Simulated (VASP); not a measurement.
# BAsI6 (P1) in VASP: single point with PBEsol

Aim: the single point of BAsI6 with PBEsol.

Program: VASP 6.6.1. These are calculated values, not measurements. Logs are shortened: lines on timing, memory, paths and dates and some standing lists are left out, and cuts for length are marked.

## (1) The cell of the first run

The typed cell holds 8 atoms: a = 8.148 Å, b = 7.098 Å, c = 9.327 Å, α = 48.07°, β = 47.17°, γ = 55.15°.

## (2) Single point, PBEsol

Input file INCAR:

```
PREC = Accurate ; ENCUT = 520
EDIFF = 1E-6 ; ISMEAR = -1
SIGMA = 0.05 ; LREAL = F
LASPH = T ; NELM = 60
ALGO = Normal ; ISIF = 2
LWAVE = F ; LCHARG = T
GGA = PS ; LELF = T
LVHAR = T ; NBANDS = 35
```

Input file KPOINTS:

```
regular mesh
0
Gamma
  4 4 4
```

Input file POSCAR:

```
BAsI6
1.0
    4.1160255729      0.8974498522      6.9747418343
   -2.9787955854      0.7993343306      6.3933540968
    0.4795777557     -5.1168572638      7.7831342880
B As I
1 1 6
Direct
    0.5509798069      0.4331553370      0.6418627601
    0.0138979574      0.0458060504     -0.0072954840
    0.5754157828      0.8212900465      0.3369130707
    0.8854589216      0.1923415183      0.6289309572
    0.7644853796      0.4860563431     -0.0155434269
    0.1132198316      0.8213493915      0.2897119190
    0.4330739504      0.2144525712      0.6276011022
    0.2955394282      0.4836697095      0.9407182437
```

Potentials or basis: VASP PAW PBE potentials, release 64 (B, As, I).

On the command line:

```console
cat potpaw_PBE.64/B/POTCAR potpaw_PBE.64/As/POTCAR potpaw_PBE.64/I/POTCAR > POTCAR
mpirun -np 1 vasp_std > vasp.out
```

OUTCAR:

```text
PREC = Accurate
   ENCUT = 520
   EDIFF = 1E-6
   ISMEAR = -1
   LREAL = F
   LASPH = T
   NELM = 60
   ISIF = 2
   GGA = PS

 ion  position               nearest neighbor table
   1  0.551  0.433  0.642-   8 2.20   4 2.21   3 2.26   7 2.35
   2  0.014  0.046  0.993-   5 2.56   6 2.56   7 2.85   3 3.11
   3  0.575  0.821  0.337-   1 2.26   2 3.11
   4  0.885  0.192  0.629-   1 2.21
   5  0.764  0.486  0.984-   2 2.56
   6  0.113  0.821  0.290-   2 2.56
   7  0.433  0.214  0.628-   1 2.35   2 2.85
   8  0.296  0.484  0.941-   1 2.20

  LATTYP: Found a triclinic cell.
 ALAT       =    19.0659793631
 B/A-ratio  =     0.3710557758
 C/A-ratio  =     0.8698127474
 COS(alpha) =     0.0148549147
 COS(beta)  =     0.5426833269
 COS(gamma) =     0.8380165109

  Lattice vectors:

 A1 = (  -0.8357267079, -18.7441401570,  -3.3867889982)
 A2 = (  -3.6364478172,  -6.0143071160,   0.8083924537)
 A3 = (   9.4159645119,  -7.5148602556, -11.3969280024)

Analysis of symmetry for initial positions (statically):
=====================================================================
 Subroutine PRICEL returns:
 Original cell was already a primitive cell.

 Routine SETGRP: Setting up the symmetry group for a
 triclinic supercell.

 Subroutine GETGRP returns: Found  1 space group operations
 (whereof  1 operations were pure point group operations)
 out of a pool of  2 trial point group operations.

The static configuration has the point symmetry C_1 .

Analysis of symmetry for dynamics (positions and initial velocities):
=====================================================================
 Subroutine PRICEL returns:
 Original cell was already a primitive cell.

 Routine SETGRP: Setting up the symmetry group for a
 triclinic supercell.

 Subroutine GETGRP returns: Found  1 space group operations
 (whereof  1 operations were pure point group operations)
 out of a pool of  2 trial point group operations.

The dynamic configuration has the point symmetry C_1 .

 Subroutine INISYM returns: Found  1 space group operations
 (whereof  1 operations are pure point group operations),
 and found     1 'primitive' translations

----------------------------------------------------------------------------------------

                                     Primitive cell

  volume of cell :     287.4526

  direct lattice vectors                    reciprocal lattice vectors
     4.116025573  0.897449852  6.974741834     0.135449142  0.091321064  0.051691059
    -2.978795585  0.799334331  6.393354097    -0.148454850  0.099810020  0.074765415
     0.479577756 -5.116857264  7.783134288     0.000565534 -0.163823673  0.020745683

  length of vectors
     8.148257876  7.098389614  9.326810946     0.171341683  0.193883340  0.165132973

  position of ions in fractional coordinates (direct lattice)
     0.550979807  0.433155337  0.641862760
     0.013897957  0.045806050  0.992704516
     0.575415783  0.821290047  0.336913071
     0.885458922  0.192341518  0.628930957
     0.764485380  0.486056343  0.984456573
     0.113219832  0.821349392  0.289711919
     0.433073950  0.214452571  0.627601102
     0.295539428  0.483669709  0.940718244

  ion indices of the primitive-cell ions
   primitive index   ion index
                 1           1
                 2           2
                 3           3
                 4           4
                 5           5
                 6           6
                 7           7
                 8           8

----------------------------------------------------------------------------------------

 KPOINTS: regular mesh

Automatic generation of k-mesh.
 Grid dimensions read from file:
 generate k-points for:    4    4    4

 Generating k-lattice:

  Cartesian coordinates                     Fractional coordinates (reciprocal lattice)
     0.033862285  0.022830266  0.012922765     0.250000000  0.000000000  0.000000000
    -0.037113712  0.024952505  0.018691354    -0.000000000  0.250000000  0.000000000
     0.000141383 -0.040955918  0.005186421     0.000000000  0.000000000  0.250000000

  Length of vectors
     0.042835421  0.048470835  0.041283243

  Shift w.r.t. Gamma in fractional coordinates (k-lattice)
     0.000000000  0.000000000  0.000000000

 Subroutine IBZKPT returns following result:
 ===========================================

 Found     36 irreducible k-points:

 Following reciprocal coordinates:
            Coordinates               Weight
  0.000000  0.000000  0.000000      1.000000
  0.250000 -0.000000  0.000000      2.000000
  0.500000 -0.000000  0.000000      1.000000
  0.000000  0.250000 -0.000000      2.000000
  0.250000  0.250000 -0.000000      2.000000
  0.500000  0.250000  0.000000      2.000000
[... 16 lines left out ...]
  0.000000 -0.250000  0.250000      2.000000
  0.250000 -0.250000  0.250000      2.000000
 [... further k-points ...]
   k-points           NKPTS =     36   k-points in BZ     NKDIM =     36   number of bands    NBANDS=     35
   number of dos      NEDOS =    301   number of ions     NIONS =      8
   total plane-waves  NPLWV = 241920
   dimension x,y,z NGX =    64 NGY =   54 NGZ =   70
   dimension x,y,z NGXF=   128 NGYF=  108 NGZF=  140
   ions per type =               1   1   6
   NGX,Y,Z   is equivalent  to a cutoff of  13.06, 12.65, 12.48 a.u.
   NGXF,Y,Z  is equivalent  to a cutoff of  26.12, 25.29, 24.95 a.u.
 SYSTEM =  unknown system
   PREC   = accura    normal or accurate (medium, high low for compatibility)
   ISTART =      0    job   : 0-new  1-cont  2-samecut
   ICHARG =      2    charge: 1-file 2-atom 10-const
   ISPIN  =      1    spin polarized calculation?
   LNONCOLLINEAR =      F non collinear calculations
   LSORBIT =      F    spin-orbit coupling
   LASPH  =      T    aspherical Exc in radial PAW
   ENCUT  =  520.0 eV  38.22 Ry    6.18 a.u.  15.15 13.20 17.34*2*pi/ulx,y,z
   NELM   =     60;   NELMIN=  2; NELMDL= -5     # of ELM steps
   EDIFF  = 0.1E-05   stopping-criterion for ELM
   LREAL  =      F    real-space projection
   EDIFFG = 0.1E-04   stopping-criterion for IOM
   NSW    =      0    number of steps for IOM
   IBRION =     -1    ionic relax: 0-MD 1-quasi-New 2-CG
   NFREE  =      0    steps in history (QN), initial steepest desc. (CG)
   ISIF   =      2    stress and relaxation
   ISYM   =      2    0-nonsym 1-usesym 2-fastsym
   POTIM  = 0.5000    time-step for ionic-motion
   TEBEG  =    0.0;   TEEND  =   0.0 temperature during run
   PSTRESS=    0.0 pullay stress
   NELECT =      50.0000    total number of electrons
   NUPDOWN=      -1.0000    fix difference up-down
   EMIN   =  10.00;   EMAX   =-10.00  energy-range for DOS
   EFERMI =   0.00;   METHOD = LEGACY
   ISMEAR =    -1;   SIGMA  =   0.05  broadening in eV -4-tet -1-fermi 0-gaus
   EFERMI_NEDOS =   21; number of points for ismear=-14 and -15
   IALGO  =     38    algorithm
   IMIX   =      4    mixing-type and parameters
     AMIX     =   0.40;   BMIX     =  1.00
     AMIX_MAG =   1.60;   BMIX_MAG =  1.00
  volume/ion in A,a.u.               =      35.93       242.48
  Fermi-wavevector in a.u.,A,eV,Ry     =   0.913852  1.726931 11.362584  0.835126
  Thomas-Fermi vector in A             =   2.038412
   LORBIT       =      0    0 simple, 1 ext, 2 COOP (PROOUT), +10 PAW based schemes
   GGA     = PS    functional components
   LHFCALC =     F    Hartree Fock is set to
   AEXX    =    0.0000 exact exchange contribution
   IVDW    =     0    specifies the selected vdW correction
   LEPSILON=     F    determine dielectric tensor
   LRPA    =     F    only Hartree local field effects (RPA)
 non-spin polarized calculation
  energy-cutoff  :      520.00
  volume of cell :      287.45
 maximum number of plane-waves:      7764
 NGX is ok and might be reduce to    64

 number of electron      49.9999999 magnetization

 Free energy of the ion-electron system (eV)
  ---------------------------------------------------
  ext. energy  EPLUGINS =         0.00000000
  ---------------------------------------------------
  free energy    TOTEN  =       -23.02345595 eV

  energy without entropy =      -23.02345585  energy(sigma->0) =      -23.02345590

 E-fermi :   3.3453     XC(G=0):  -8.3913

 val. band max:        2.5986714433   @ k =   0.0000   0.0000   0.0000
 cond. band min:       4.0896451740   @ k =   0.0000   0.5000  -0.0000
 fundamental gap:      1.4909737307
 Fermi energy:         3.3453114597

 k-point     1 :       0.0000    0.0000    0.0000
  band No.  band energies     occupation
      1     -11.0530      2.00000
      2     -10.0971      2.00000
      3      -9.5980      2.00000
      4      -9.3063      2.00000
      5      -9.1754      2.00000
      6      -9.1320      2.00000
[... 27 lines left out ...]
     34       9.1703      0.00000
     35       9.5349      0.00000

 k-point     2 :       0.2500   -0.0000    0.0000
  band No.  band energies     occupation
      1     -10.9361      2.00000
      2     -10.2573      2.00000
      3      -9.5422      2.00000
      4      -9.3342      2.00000
      5      -9.2430      2.00000
      6      -9.1525      2.00000
[... 27 lines left out ...]
     34       9.3343      0.00000
     35       9.3930      0.00000

 k-point     3 :       0.5000   -0.0000    0.0000
  band No.  band energies     occupation
      1     -10.7046      2.00000
      2     -10.5231      2.00000
      3      -9.4976      2.00000
      4      -9.3661      2.00000
      5      -9.2926      2.00000
      6      -9.1799      2.00000
[... 27 lines left out ...]
     34       9.0631      0.00000
     35       9.2599      0.00000

 k-point     4 :       0.0000    0.2500   -0.0000
  band No.  band energies     occupation
      1     -10.9192      2.00000
      2     -10.2396      2.00000
      3      -9.5719      2.00000
      4      -9.3476      2.00000
      5      -9.2579      2.00000
      6      -9.1492      2.00000
[... 27 lines left out ...]
     34       8.9276      0.00000
     35       9.0222      0.00000

 k-point     5 :       0.2500    0.2500   -0.0000
  band No.  band energies     occupation
      1     -10.8093      2.00000
      2     -10.4414      2.00000
      3      -9.5334      2.00000
      4      -9.3486      2.00000
      5      -9.2330      2.00000
      6      -9.1197      2.00000
[... 638 lines left out ...]
 k-point    22 :      -0.2500    0.5000    0.2500
  band No.  band energies     occupation
      1     -10.7992      2.00000
      2     -10.2456      2.00000
      3      -9.6893      2.00000
      4      -9.3832      2.00000
      5      -9.2971      2.00000
      6      -9.2051      2.00000
[... 27 lines left out ...]
     34       8.9720      0.00000
     35       9.1839      0.00000

 k-point    23 :       0.0000   -0.2500    0.2500
  band No.  band energies     occupation
      1     -10.7383      2.00000
      2     -10.4365      2.00000
      3      -9.5449      2.00000
      4      -9.4078      2.00000
      5      -9.2772      2.00000
      6      -9.1709      2.00000
[... 27 lines left out ...]
     34       8.8077      0.00000
     35       8.9931      0.00000

 k-point    24 :       0.2500   -0.2500    0.2500
  band No.  band energies     occupation
      1     -10.8034      2.00000
      2     -10.2901      2.00000
      3      -9.5711      2.00000
      4      -9.4926      2.00000
      5      -9.2858      2.00000
      6      -9.1625      2.00000
[... 27 lines left out ...]
     34       8.8638      0.00000
     35       9.0665      0.00000

 [... further k-points ...]

------------------------ aborting loop because EDIFF is reached ----------------------------------------

  FORCE on cell =-STRESS in cart. coord.  units (eV):
  Direction    XX          YY          ZZ          XY          YZ          ZX
  --------------------------------------------------------------------------------------
  -------------------------------------------------------------------------------------
  Total        0.1300692      0.1095762      0.1088344     -0.0130326     -0.0363125     -0.0026517
  in kB        0.7249682      0.6107460      0.6066115     -0.0726398     -0.2023952     -0.0147800
  external PRESSURE =       0.6474419 kB  Pullay stress =       0.0000000 kB

 VOLUME and BASIS-vectors are now :
 -----------------------------------------------------------------------------
  energy-cutoff  :      520.00
  volume of cell :      287.45
      direct lattice vectors                 reciprocal lattice vectors
     4.116025573  0.897449852  6.974741834     0.135449142  0.091321064  0.051691059
    -2.978795585  0.799334331  6.393354097    -0.148454850  0.099810020  0.074765415
     0.479577756 -5.116857264  7.783134288     0.000565534 -0.163823673  0.020745683

 POSITION                                       TOTAL-FORCE (eV/Angst)
 -----------------------------------------------------------------------------------
      1.28539     -2.44361     11.60796         0.002046      0.009908     -0.006019
      0.39684     -5.03044      8.11614         0.012233      0.009837     -0.038604
      0.08355     -0.55104     11.88641        -0.006852      0.008155     -0.001311
      3.37325     -2.26975     12.30061         0.017507      0.001196      0.006072
      2.17090     -3.96271     16.10178        -0.028356      0.004195      0.012458
     -1.84168     -0.72427      8.29572         0.013342     -0.020858      0.020831
      1.44472     -2.65126      9.27635         0.001834      0.002720     -0.000266
      0.22684     -4.16168     12.47532        -0.011756     -0.015153      0.006838
 -----------------------------------------------------------------------------------
    total drift:                               -0.000216      0.000529     -0.000734

  FREE ENERGIE OF THE ION-ELECTRON SYSTEM (eV)
  ---------------------------------------------------
  free  energy   TOTEN  =       -23.0234559483 eV

  energy  without entropy=      -23.0234558513  energy(sigma->0) =      -23.02345590
```

Wall time 6 min (1 thread of AMD EPYC 9R45 (Zen 5), shared host); peak memory 0.7 GiB.

What came out:

```yaml
Free_energy: -23.0235 eV
Pressure: 0.1 GPa
Largest_force: 0.042 eV/Å
Band_gap_on_the_k_mesh: 1.49 eV (least direct gap 1.66 eV)
```

Forces in eV/Å, atoms in the order of the input:
```
B    0.002  0.010 -0.006
As   0.012  0.010 -0.039
I   -0.007  0.008 -0.001
I    0.018  0.001  0.006
I   -0.028  0.004  0.012
I    0.013 -0.021  0.021
I    0.002  0.003  0.000
I   -0.012 -0.015  0.007
```

Caveat: the PAW data sets were made with another functional, which shifts forces and pressure a little; spin-orbit coupling is left out, which moves the levels of the heavy elements.
